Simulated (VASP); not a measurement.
# Rh (Fm-3m) in VASP: single point with PBE

Aim: the single point of Rh with PBE.

Program: VASP 6.6.1. These are calculated values, not measurements. Logs are shortened: lines on timing, memory, paths and dates and some standing lists are left out, and cuts for length are marked.

## Step 1: The cell of the first run

Symmetry: Fm-3m, No. 225, cubic system. The conventional cell has a = 3.830 Å, b = 3.830 Å, c = 3.830 Å, α = 90.00°, β = 90.00°, γ = 90.00°. Within 3.6 Å of Rh (site symmetry m-3m) lie 12 Rh at 2.71 Å.

## Step 2: Single point, PBE

File INCAR:

```
SYSTEM = Rh
PREC = Accurate ; ENCUT = 500
EDIFF = 1E-6 ; ISMEAR = 1
SIGMA = 0.1 ; LREAL = .FALSE.
LASPH = .TRUE. ; NELM = 120
ALGO = Normal ; ISIF = 2
LWAVE = .FALSE. ; LCHARG = .FALSE.
GGA = PE ; NBANDS = 134
GGA_COMPAT = .FALSE.
```

File KPOINTS:

```
Automatic mesh
0
G
  3 3 3
  0 0 0
```

File POSCAR:

```
Rh
1.0
   -3.8296348849      3.8296348849      3.8296348849
    3.8296348849     -3.8296348849      3.8296348849
    3.8296348849      3.8296348849     -3.8296348849
Rh
16
Direct
    0.0000000000      0.0000000000      0.0000000000
    0.0000000000      0.2500000000      0.7500000000
    0.0000000000      0.5000000000      0.5000000000
    0.0000000000      0.7500000000      0.2500000000
    0.2500000000      0.0000000000      0.7500000000
    0.2500000000      0.2500000000      0.5000000000
    0.2500000000      0.5000000000      0.2500000000
    0.2500000000      0.7500000000      0.0000000000
    0.5000000000      0.0000000000      0.5000000000
    0.5000000000      0.2500000000      0.2500000000
    0.5000000000      0.5000000000      0.0000000000
    0.5000000000      0.7500000000      0.7500000000
    0.7500000000      0.0000000000      0.2500000000
    0.7500000000      0.2500000000      0.0000000000
    0.7500000000      0.5000000000      0.7500000000
    0.7500000000      0.7500000000      0.5000000000
```

Potentials or basis: VASP PAW PBE potentials, release 64 (Rh_pv).

Started as:

```sh
$ cat potpaw_PBE.64/Rh_pv/POTCAR > POTCAR
$ mpirun -np 1 vasp_std > vasp.out
```

OUTCAR:

```text
SYSTEM = Rh
   PREC = Accurate
   ENCUT = 500
   EDIFF = 1E-6
   ISMEAR = 1
   LREAL = .FALSE.
   LASPH = .TRUE.
   NELM = 120
   ISIF = 2
   GGA = PE

 ion  position               nearest neighbor table
   1  0.000  0.000  0.000-   2 2.71   4 2.71   5 2.71   6 2.71   8 2.71  13 2.71  14 2.71  16 2.71
                            10 2.71   7 2.71  15 2.71  12 2.71
   2  0.000  0.250  0.750-   1 2.71   3 2.71   5 2.71   6 2.71   7 2.71  14 2.71  15 2.71  13 2.71
                            11 2.71   8 2.71  16 2.71   9 2.71
   3  0.000  0.500  0.500-   2 2.71   4 2.71   6 2.71   7 2.71   8 2.71  15 2.71  16 2.71  14 2.71
                            12 2.71   5 2.71  13 2.71  10 2.71
   4  0.000  0.750  0.250-   1 2.71   3 2.71   5 2.71   7 2.71   8 2.71  13 2.71  16 2.71  15 2.71
                             9 2.71   6 2.71  14 2.71  11 2.71
   5  0.250  0.000  0.750-   1 2.71   2 2.71   6 2.71   8 2.71   9 2.71  10 2.71  12 2.71   4 2.71
                            14 2.71  11 2.71   3 2.71  16 2.71
   6  0.250  0.250  0.500-   2 2.71   3 2.71   5 2.71   7 2.71   9 2.71  10 2.71  11 2.71   1 2.71
                            15 2.71  12 2.71   4 2.71  13 2.71
   7  0.250  0.500  0.250-   3 2.71   4 2.71   6 2.71   8 2.71  10 2.71  11 2.71  12 2.71   2 2.71
                            16 2.71   9 2.71   1 2.71  14 2.71
   8  0.250  0.750  0.000-   1 2.71   4 2.71   5 2.71   7 2.71   9 2.71  11 2.71  12 2.71   3 2.71
                            13 2.71  10 2.71   2 2.71  15 2.71
   9  0.500  0.000  0.500-   5 2.71   6 2.71  10 2.71  12 2.71  13 2.71  14 2.71  16 2.71   8 2.71
                             2 2.71  15 2.71   7 2.71   4 2.71
  10  0.500  0.250  0.250-   6 2.71   7 2.71   9 2.71  11 2.71  13 2.71  14 2.71  15 2.71   5 2.71
                            16 2.71   3 2.71   8 2.71   1 2.71
  11  0.500  0.500  0.000-   7 2.71   8 2.71  10 2.71  12 2.71  14 2.71  15 2.71  16 2.71   6 2.71
                             4 2.71  13 2.71   5 2.71   2 2.71
  12  0.500  0.750  0.750-   5 2.71   8 2.71   9 2.71  11 2.71  13 2.71  15 2.71  16 2.71   7 2.71
                            14 2.71   1 2.71   6 2.71   3 2.71
  13  0.750  0.000  0.250-   1 2.71   2 2.71   4 2.71   9 2.71  10 2.71  14 2.71  16 2.71  12 2.71
                             6 2.71   3 2.71  11 2.71   8 2.71
  14  0.750  0.250  0.000-   1 2.71   2 2.71   3 2.71  10 2.71  11 2.71  13 2.71  15 2.71   9 2.71
                             7 2.71   4 2.71  12 2.71   5 2.71
  15  0.750  0.500  0.750-   2 2.71   3 2.71   4 2.71  11 2.71  12 2.71  14 2.71  16 2.71  10 2.71
                             8 2.71   1 2.71   9 2.71   6 2.71
  16  0.750  0.750  0.500-   1 2.71   3 2.71   4 2.71   9 2.71  12 2.71  13 2.71  15 2.71  11 2.71
                             5 2.71   2 2.71  10 2.71   7 2.71

  LATTYP: Found a body centered cubic cell.
 ALAT       =     7.6592697698

  Lattice vectors:

 A1 = (  -3.8296348849,   3.8296348849,   3.8296348849)
 A2 = (   3.8296348849,  -3.8296348849,   3.8296348849)
 A3 = (   3.8296348849,   3.8296348849,  -3.8296348849)

Analysis of symmetry for initial positions (statically):
=====================================================================
 Subroutine PRICEL returns following result:

  LATTYP: Found a face centered cubic cell.
 ALAT       =     3.8296348849

  Lattice vectors:

 A1 = (   1.9148174425,  -1.9148174425,   0.0000000000)
 A2 = (   0.0000000000,  -1.9148174425,  -1.9148174425)
 A3 = (   1.9148174425,  -0.0000000000,  -1.9148174425)

  16 primitive cells build up your supercell.

 Routine SETGRP: Setting up the symmetry group for a
 body centered cubic supercell.

 Subroutine GETGRP returns: Found 48 space group operations
 (whereof 48 operations were pure point group operations)
 out of a pool of 48 trial point group operations.

The static configuration has the point symmetry O_h .

Analysis of symmetry for dynamics (positions and initial velocities):
=====================================================================
 Subroutine PRICEL returns following result:

  LATTYP: Found a face centered cubic cell.
 ALAT       =     3.8296348849

  Lattice vectors:

 A1 = (   1.9148174425,  -1.9148174425,   0.0000000000)
 A2 = (   0.0000000000,  -1.9148174425,  -1.9148174425)
 A3 = (   1.9148174425,  -0.0000000000,  -1.9148174425)

  16 primitive cells build up your supercell.

 Routine SETGRP: Setting up the symmetry group for a
 body centered cubic supercell.

 Subroutine GETGRP returns: Found 48 space group operations
 (whereof 48 operations were pure point group operations)
 out of a pool of 48 trial point group operations.

The dynamic configuration has the point symmetry O_h .

 Subroutine INISYM returns: Found 48 space group operations
 (whereof 48 operations are pure point group operations),
 and found    16 'primitive' translations

----------------------------------------------------------------------------------------

                                     Primitive cell

  volume of cell :      14.0415

  direct lattice vectors                    reciprocal lattice vectors
     1.914817442 -1.914817442  0.000000000     0.261121499 -0.261121499  0.261121499
     0.000000000 -1.914817442 -1.914817442    -0.261121499 -0.261121499 -0.261121499
     1.914817442 -0.000000000 -1.914817442     0.261121499  0.261121499 -0.261121499

  length of vectors
     2.707960797  2.707960797  2.707960797     0.452275702  0.452275702  0.452275702

  position of ions in fractional coordinates (direct lattice)
     0.000000000  0.000000000  0.000000000

  ion indices of the primitive-cell ions
   primitive index   ion index
                 1           1

----------------------------------------------------------------------------------------

 KPOINTS: Automatic mesh

Automatic generation of k-mesh.
 Grid dimensions read from file:
 generate k-points for:    3    3    3

 Generating k-lattice:

  Cartesian coordinates                     Fractional coordinates (reciprocal lattice)
     0.000000000  0.043520250  0.043520250     0.333333333  0.000000000  0.000000000
     0.043520250  0.000000000  0.043520250     0.000000000  0.333333333  0.000000000
     0.043520250  0.043520250  0.000000000     0.000000000  0.000000000  0.333333333

  Length of vectors
     0.061546927  0.061546927  0.061546927

  Shift w.r.t. Gamma in fractional coordinates (k-lattice)
     0.000000000  0.000000000  0.000000000

 Subroutine IBZKPT returns following result:
 ===========================================

 Found      4 irreducible k-points:

 Following reciprocal coordinates:
            Coordinates               Weight
  0.000000  0.000000  0.000000      1.000000
  0.333333  0.000000  0.000000     12.000000
  0.333333  0.333333  0.000000      8.000000
 -0.333333  0.333333  0.333333      6.000000
   k-points           NKPTS =      4   k-points in BZ     NKDIM =      4   number of bands    NBANDS=    134
   number of dos      NEDOS =    301   number of ions     NIONS =     16
   total plane-waves  NPLWV = 110592
   dimension x,y,z NGX =    48 NGY =   48 NGZ =   48
   dimension x,y,z NGXF=    96 NGYF=   96 NGZF=   96
   ions per type =              16
   NGX,Y,Z   is equivalent  to a cutoff of  12.03, 12.03, 12.03 a.u.
   NGXF,Y,Z  is equivalent  to a cutoff of  24.06, 24.06, 24.06 a.u.
 SYSTEM =  Rh
   PREC   = accura    normal or accurate (medium, high low for compatibility)
   ISTART =      0    job   : 0-new  1-cont  2-samecut
   ICHARG =      2    charge: 1-file 2-atom 10-const
   ISPIN  =      1    spin polarized calculation?
   LNONCOLLINEAR =      F non collinear calculations
   LSORBIT =      F    spin-orbit coupling
   LASPH  =      T    aspherical Exc in radial PAW
   ENCUT  =  500.0 eV  36.75 Ry    6.06 a.u.  12.09 12.09 12.09*2*pi/ulx,y,z
   NELM   =    120;   NELMIN=  2; NELMDL= -5     # of ELM steps
   EDIFF  = 0.1E-05   stopping-criterion for ELM
   LREAL  =      F    real-space projection
   EDIFFG = 0.1E-04   stopping-criterion for IOM
   NSW    =      0    number of steps for IOM
   IBRION =     -1    ionic relax: 0-MD 1-quasi-New 2-CG
   NFREE  =      0    steps in history (QN), initial steepest desc. (CG)
   ISIF   =      2    stress and relaxation
   ISYM   =      2    0-nonsym 1-usesym 2-fastsym
   POTIM  = 0.5000    time-step for ionic-motion
   TEBEG  =    0.0;   TEEND  =   0.0 temperature during run
   PSTRESS=    0.0 pullay stress
   NELECT =     240.0000    total number of electrons
   NUPDOWN=      -1.0000    fix difference up-down
   EMIN   =  10.00;   EMAX   =-10.00  energy-range for DOS
   EFERMI =   0.00;   METHOD = LEGACY
   ISMEAR =     1;   SIGMA  =   0.10  broadening in eV -4-tet -1-fermi 0-gaus
   EFERMI_NEDOS =   21; number of points for ismear=-14 and -15
   IALGO  =     38    algorithm
   IMIX   =      4    mixing-type and parameters
     AMIX     =   0.40;   BMIX     =  1.00
     AMIX_MAG =   1.60;   BMIX_MAG =  1.00
  volume/ion in A,a.u.               =      14.04        94.76
  Fermi-wavevector in a.u.,A,eV,Ry     =   1.673534  3.162521 38.106056  2.800716
  Thomas-Fermi vector in A             =   2.758488
   LORBIT       =      0    0 simple, 1 ext, 2 COOP (PROOUT), +10 PAW based schemes
   GGA     = PE    functional components
   LHFCALC =     F    Hartree Fock is set to
   AEXX    =    0.0000 exact exchange contribution
   IVDW    =     0    specifies the selected vdW correction
   LEPSILON=     F    determine dielectric tensor
   LRPA    =     F    only Hartree local field effects (RPA)
 non-spin polarized calculation
 Methfessel and Paxton  Order N= 1 SIGMA  =   0.10
  energy-cutoff  :      500.00
  volume of cell :      224.66
 maximum number of plane-waves:      5721
   NGX = 25   NGY = 25   NGZ = 25

 number of electron     239.9999871 magnetization

 Free energy of the ion-electron system (eV)
  ---------------------------------------------------
  ext. energy  EPLUGINS =         0.00000000
  ---------------------------------------------------
  free energy    TOTEN  =      -116.36869755 eV

  energy without entropy =     -116.37847937  energy(sigma->0) =     -116.37195816

 E-fermi :  11.5407     XC(G=0): -13.8998

 val. band max:       11.4476251234   @ k =   0.3333   0.0000   0.0000
 cond. band min:      11.5882225392   @ k =   0.3333   0.0000   0.0000
 fundamental gap:      0.1405974158
 Fermi energy:        11.5407386235

 k-point     1 :       0.0000    0.0000    0.0000
  band No.  band energies     occupation
      1     -35.4865      2.00000
      2     -35.4865      2.00000
      3     -35.4865      2.00000
      4     -35.3350      2.00000
      5     -35.3350      2.00000
      6     -35.3350      2.00000
[... 124 lines left out ...]
    131      14.4890      0.00000
    132      14.4890      0.00000

 k-point     2 :       0.3333    0.0000    0.0000
  band No.  band energies     occupation
      1     -35.4359      2.00000
      2     -35.4301      2.00000
      3     -35.4301      2.00000
      4     -35.4149      2.00000
      5     -35.4149      2.00000
      6     -35.4149      2.00000
[... 124 lines left out ...]
    131      12.7855     -0.00000
    132      12.7855     -0.00000

 k-point     3 :       0.3333    0.3333    0.0000
  band No.  band energies     occupation
      1     -35.4575      2.00000
      2     -35.4575      2.00000
      3     -35.4575      2.00000
      4     -35.3922      2.00000
      5     -35.3922      2.00000
      6     -35.3922      2.00000
[... 124 lines left out ...]
    131      12.1049     -0.00000
    132      12.1049     -0.00000

 k-point     4 :      -0.3333    0.3333    0.3333
  band No.  band energies     occupation
      1     -35.4919      2.00000
      2     -35.4919      2.00000
      3     -35.4919      2.00000
      4     -35.4919      2.00000
      5     -35.3906      2.00000
      6     -35.3906      2.00000
[... 124 lines left out ...]
    131      12.0338     -0.00000
    132      12.0338     -0.00000
 [bands above 132 left out]

------------------------ aborting loop because EDIFF is reached ----------------------------------------

  FORCE on cell =-STRESS in cart. coord.  units (eV):
  Direction    XX          YY          ZZ          XY          YZ          ZX
  --------------------------------------------------------------------------------------
  -------------------------------------------------------------------------------------
  Total       -0.4974478     -0.4974478     -0.4974478     -0.0000000     -0.0000000     -0.0000000
  in kB       -3.5475295     -3.5475295     -3.5475295     -0.0000000     -0.0000000     -0.0000000
  external PRESSURE =      -3.5475295 kB  Pullay stress =       0.0000000 kB

 VOLUME and BASIS-vectors are now :
 -----------------------------------------------------------------------------
  energy-cutoff  :      500.00
  volume of cell :      224.66
      direct lattice vectors                 reciprocal lattice vectors
    -3.829634885  3.829634885  3.829634885     0.000000000  0.130560749  0.130560749
     3.829634885 -3.829634885  3.829634885     0.130560749  0.000000000  0.130560749
     3.829634885  3.829634885 -3.829634885     0.130560749  0.130560749  0.000000000

 POSITION                                       TOTAL-FORCE (eV/Angst)
 -----------------------------------------------------------------------------------
      0.00000      0.00000      0.00000         0.000000     -0.000000     -0.000000
      3.82963      1.91482     -1.91482         0.000000     -0.000000      0.000000
      3.82963      0.00000      0.00000        -0.000000     -0.000000      0.000000
      3.82963     -1.91482      1.91482         0.000000     -0.000000     -0.000000
      1.91482      3.82963     -1.91482         0.000000     -0.000000     -0.000000
      1.91482      1.91482      0.00000         0.000000     -0.000000     -0.000000
[... 8 lines left out ...]
      1.91482      3.82963      1.91482        -0.000000      0.000000     -0.000000
      1.91482      1.91482      3.82963         0.000000      0.000000     -0.000000
 -----------------------------------------------------------------------------------
    total drift:                               -0.000000      0.000000      0.000000

  FREE ENERGIE OF THE ION-ELECTRON SYSTEM (eV)
  ---------------------------------------------------
  free  energy   TOTEN  =      -116.3686975499 eV

  energy  without entropy=     -116.3784793697  energy(sigma->0) =     -116.37195816
```

Run time: 2.3 min. Hardware: 1 thread of Intel Xeon 8481C, shared host; peak memory 0.36 GiB.

Results:

```
Free energy            : -116.3687 eV
Pressure               : -0.4 GPa
Band gap on the k mesh : zero (bands 120 and 121 overlap by 0.03 eV)
```

Caveat: the k points lie up to 0.39 Å⁻¹ apart.

The gap in the log of VASP goes by the Fermi energy; the results here count the filled bands.